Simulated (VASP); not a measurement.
# P (Cmce) in VASP: notebook, part 2 of 2

VASP 6.6.1.

**4. Single point, PBE (19.49 Å³/atom)**

This run uses another cell than the first one, of 19.49 Å³/atom.

Contents of INCAR:

```
PREC = Accurate
ENCUT = 520
EDIFF = 1E-7
ISMEAR = -1
SIGMA = 0.05
LREAL = F
LASPH = T
NELM = 60
ALGO = Normal
ISIF = 2
LWAVE = F
LCHARG = F
GGA = PE
NBANDS = 18
```

Contents of KPOINTS:

```
Automatic mesh
0
Gamma
  9 9 7
```

Contents of POSCAR:

```
P
1.0
    1.6146513855     -5.4611757732      0.0000000000
    1.6146513855      5.4611757732      0.0000000000
    0.0000000000      0.0000000000      4.4196294971
P
4
Direct
    0.0944674488      0.9055325512      0.9141610962
    0.5944674488      0.4055325512      0.5858389038
    0.9055325512      0.0944674488      0.0858389038
    0.4055325512      0.5944674488      0.4141610962
```

Potentials or basis: VASP PAW PBE potentials, release 64 (P).

On the command line:

```console
$ cat potpaw_PBE.64/P/POTCAR > POTCAR
$ mpirun -np 1 vasp_std > vasp.out
```

OUTCAR:

```text
PREC = Accurate
   ENCUT = 520
   EDIFF = 1E-7
   ISMEAR = -1
   LREAL = F
   LASPH = T
   NELM = 60
   ISIF = 2
   GGA = PE

 ion  position               nearest neighbor table
   1  0.094  0.906  0.914-   2 2.17   2 2.17   3 2.20
   2  0.594  0.406  0.586-   1 2.17   1 2.17   4 2.20
   3  0.906  0.094  0.086-   4 2.17   4 2.17   1 2.20
   4  0.406  0.594  0.414-   3 2.17   3 2.17   2 2.20

  LATTYP: Found a base centered orthorhombic cell.
 ALAT       =     3.2293027710
 B/A-ratio  =     3.3822630831
[... 703 lines left out ...]
  Direction    XX          YY          ZZ          XY          YZ          ZX
  --------------------------------------------------------------------------------------
  -------------------------------------------------------------------------------------
  Total        3.7558223      2.6171222      2.9812036      0.0000000      0.0000000      0.0000000
  in kB       77.2031174     53.7964735     61.2803783      0.0000000      0.0000000      0.0000000
  external PRESSURE =      64.0933231 kB  Pullay stress =       0.0000000 kB

 VOLUME and BASIS-vectors are now :
 -----------------------------------------------------------------------------
  energy-cutoff  :      520.00
  volume of cell :       77.94
      direct lattice vectors                 reciprocal lattice vectors
     1.614651385 -5.461175773  0.000000000     0.309664367 -0.091555376  0.000000000
     1.614651385  5.461175773  0.000000000     0.309664367  0.091555376  0.000000000
     0.000000000  0.000000000  4.419629497     0.000000000  0.000000000  0.226263310

 POSITION                                       TOTAL-FORCE (eV/Angst)
 -----------------------------------------------------------------------------------
      1.61465      4.42937      4.04025         0.000000     -0.579606      0.415131
      1.61465     -1.03181      2.58919         0.000000     -0.579606     -0.415131
      1.61465     -4.42937      0.37938         0.000000      0.579606     -0.415131
      1.61465      1.03181      1.83044         0.000000      0.579606      0.415131
 -----------------------------------------------------------------------------------
    total drift:                                0.000000     -0.000000      0.000000

  FREE ENERGIE OF THE ION-ELECTRON SYSTEM (eV)
  ---------------------------------------------------
  free  energy   TOTEN  =       -21.3886417653 eV

  energy  without entropy=      -21.3878505616  energy(sigma->0) =      -21.38824616
```

OSZICAR:

```text
N       E                     dE             d eps       ncg     rms          rms(c)
DAV:   1     0.595628901612E+02    0.59563E+02   -0.83180E+03  3600   0.943E+02
DAV:   2    -0.177145314571E+02   -0.77277E+02   -0.74164E+02  4734   0.151E+02
DAV:   3    -0.215609521253E+02   -0.38464E+01   -0.38192E+01  4726   0.343E+01
DAV:   4    -0.216038791007E+02   -0.42927E-01   -0.42890E-01  4722   0.433E+00
DAV:   5    -0.216046851838E+02   -0.80608E-03   -0.80597E-03  4754   0.566E-01    0.113E+01
DAV:   6    -0.214470396991E+02    0.15765E+00   -0.95866E-02  4252   0.161E+00    0.667E+00
DAV:   7    -0.213889311880E+02    0.58109E-01   -0.15947E-01  4288   0.210E+00    0.434E-01
DAV:   8    -0.213885317486E+02    0.39944E-03   -0.18411E-02  4076   0.772E-01    0.179E-01
DAV:   9    -0.213886039492E+02   -0.72201E-04   -0.76740E-04  4764   0.163E-01    0.847E-02
DAV:  10    -0.213886302598E+02   -0.26311E-04   -0.10252E-04  4476   0.552E-02    0.321E-02
DAV:  11    -0.213886412432E+02   -0.10983E-04   -0.16715E-05  4412   0.272E-02    0.154E-02
DAV:  12    -0.213886417133E+02   -0.47011E-06   -0.65954E-07  4710   0.482E-03    0.378E-03
DAV:  13    -0.213886417653E+02   -0.52062E-07   -0.47166E-07  4038   0.413E-03
   1 F= -.21388642E+02 E0= -.21388246E+02  d E =-.791204E-03
```

It took 4.9 min on 1 thread of Intel Xeon 8259CL, shared host; peak memory 0.28 GiB.

Results:

- Free energy: -21.3886 eV
- Pressure: 6.4 GPa
- Largest force: 0.713 eV/Å
- Band gap on the k mesh: 0.11 eV

Forces in eV/Å, atoms in the order of the input:
```
P    0.000 -0.580  0.415
P    0.000 -0.580 -0.415
P    0.000  0.580 -0.415
P    0.000  0.580  0.415
```

Caveat: the cell stands under pressure. A k mesh can miss the band edges.

**5. Single point, PBE (20.33 Å³/atom)**

This run uses another cell than the first one, of 20.33 Å³/atom.

Contents of INCAR:

```
ALGO = Normal
EDIFF = 1E-7
ENCUT = 520
GGA = PE
ISIF = 2
ISMEAR = -1
LASPH = T
LCHARG = F
LREAL = F
LWAVE = F
NBANDS = 18
NELM = 100
PREC = Accurate
SIGMA = 0.05
```

Contents of KPOINTS:

```
k-points
0
Gamma
  9 9 7
```

Contents of POSCAR:

```
P
1.0
    1.6377209507     -5.5392031119      0.0000000000
    1.6377209507      5.5392031119      0.0000000000
    0.0000000000      0.0000000000      4.4827755928
P
4
Direct
    0.0944674488      0.9055325512      0.9141610962
    0.5944674488      0.4055325512      0.5858389038
    0.9055325512      0.0944674488      0.0858389038
    0.4055325512      0.5944674488      0.4141610962
```

Potentials or basis: VASP PAW PBE potentials, release 64 (P).

On the command line:

```console
$ cat potpaw_PBE.64/P/POTCAR > POTCAR
$ mpirun -np 1 vasp_std > vasp.out
```

OUTCAR:

```text
EDIFF = 1E-7
   ENCUT = 520
   GGA = PE
   ISIF = 2
   ISMEAR = -1
   LASPH = T
   LREAL = F
   NELM = 100
   PREC = Accurate

 ion  position               nearest neighbor table
   1  0.094  0.906  0.914-   2 2.20   2 2.20   3 2.23
   2  0.594  0.406  0.586-   1 2.20   1 2.20   4 2.23
   3  0.906  0.094  0.086-   4 2.20   4 2.20   1 2.23
   4  0.406  0.594  0.414-   3 2.20   3 2.20   2 2.23

  LATTYP: Found a base centered orthorhombic cell.
[... 704 lines left out ...]

  FORCE on cell =-STRESS in cart. coord.  units (eV):
  Direction    XX          YY          ZZ          XY          YZ          ZX
  --------------------------------------------------------------------------------------
  -------------------------------------------------------------------------------------
  Total        1.5410949      1.1933121      1.3039181      0.0000000      0.0000000      0.0000000
  in kB       30.3581827     23.5071744     25.6860142      0.0000000      0.0000000      0.0000000
  external PRESSURE =      26.5171237 kB  Pullay stress =       0.0000000 kB

 VOLUME and BASIS-vectors are now :
 -----------------------------------------------------------------------------
  energy-cutoff  :      520.00
  volume of cell :       81.33
      direct lattice vectors                 reciprocal lattice vectors
     1.637720951 -5.539203112  0.000000000     0.305302316 -0.090265692  0.000000000
     1.637720951  5.539203112  0.000000000     0.305302316  0.090265692  0.000000000
     0.000000000  0.000000000  4.482775593     0.000000000  0.000000000  0.223076078

 POSITION                                       TOTAL-FORCE (eV/Angst)
 -----------------------------------------------------------------------------------
      1.63772      4.49265      4.09798         0.000000     -0.256921      0.163825
      1.63772     -1.04655      2.62618         0.000000     -0.256921     -0.163825
      1.63772     -4.49265      0.38480         0.000000      0.256921     -0.163825
      1.63772      1.04655      1.85659         0.000000      0.256921      0.163825
 -----------------------------------------------------------------------------------
    total drift:                               -0.000000     -0.000000     -0.000000

  FREE ENERGIE OF THE ION-ELECTRON SYSTEM (eV)
  ---------------------------------------------------
  free  energy   TOTEN  =       -21.4836624268 eV

  energy  without entropy=      -21.4831756667  energy(sigma->0) =      -21.48341905
```

Run time: 6 min. Hardware: 1 thread of Intel Xeon 8259CL, shared host; peak memory 0.31 GiB.

Results:

| Quantity | Value |
| --- | --- |
| Free energy | -21.4837 eV |
| Pressure | 2.7 GPa |
| Largest force | 0.305 eV/Å |
| Band gap on the k mesh | 0.17 eV |

Forces in eV/Å, atoms in the order of the input:
```
P    0.000 -0.257  0.164
P    0.000 -0.257 -0.164
P    0.000  0.257 -0.164
P    0.000  0.257  0.164
```

**6. Summary**

```csv
cell,k mesh,gap on the mesh (eV),pressure (GPa),largest force (eV/Å)
"a = 5.855, b = 5.855, c = 4.544 Å, angles 90.0, 90.0, 147.1°, 4 atoms",6 × 6 × 4,0.14,-0.3,0.05
"a = 5.611, b = 5.611, c = 4.355 Å, angles 90.0, 90.0, 147.1°, 4 atoms",9 × 9 × 7,0.04,11.1,1.19
"a = 5.695, b = 5.695, c = 4.420 Å, angles 90.0, 90.0, 147.1°, 4 atoms",9 × 9 × 7,0.11,6.4,0.71
"a = 5.776, b = 5.776, c = 4.483 Å, angles 90.0, 90.0, 147.1°, 4 atoms",9 × 9 × 7,0.17,2.7,0.30
```

Alike in all rows: task single point; level PBE; potentials or basis VASP PAW PBE potentials, release 64 (P); no spin polarisation; cutoff (eV) 520; smearing fermi-dirac 0.05 eV.

Caveats: the cell stands under pressure (at least some runs); forces of over 1 eV/Å act on the atoms, so gaps and moduli don't describe the material at rest (at least some runs).

Total energies depend on the potentials used, so only differences within one code and one set of settings carry meaning.
